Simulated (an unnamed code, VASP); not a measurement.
CsBr in VASP and in the unnamed code

```
CELL_PARAMETERS angstrom
0.00000 3.69353 3.69353
3.69353 0.00000 3.69353
3.69353 3.69353 0.00000
ATOMIC_POSITIONS crystal
Cs 0.00000 0.00000 0.00000
Br 0.50000 0.50000 0.50000
```

Change from the starting cell: hydrostatic strain +1.0%.

Alike in both runs: task single point; functional PBE; k mesh 6 × 6 × 6; occupations fermi-dirac, width 0.02 eV; no spin polarisation.

|  | VASP | unnamed code |
| --- | --- | --- |
| version | VASP 6.6.1 | unnamed code |
| potentials or method | VASP PAW PBE potentials, release 64 (Cs_sv, Br) | plane waves, PAW |
| plane-wave cutoff (eV) | 500 | 420 |
| valence electrons in the cell | 16 | 16 |

```csv
,VASP,unnamed code,unnamed code less VASP
gap on the k mesh at the Fermi level (eV),4.27,4.27,+0.010
pressure (GPa),0.0,0.0,-0.02
```

Spin-orbit coupling is off throughout.

Cost of the runs:

- unnamed code: 8.5 s of wall time on 2 threads (processor not recorded), started by `dft run input.yaml --threads 2 --pin off --max-ram 2211MiB --backend cpu --events-out ev --progress --plain --runs-dir out`.

Each time is that of a single run on a shared host, so it is rough. A time includes anything else that the run computed. The unnamed code was a development build. These times show the scale of the cost.
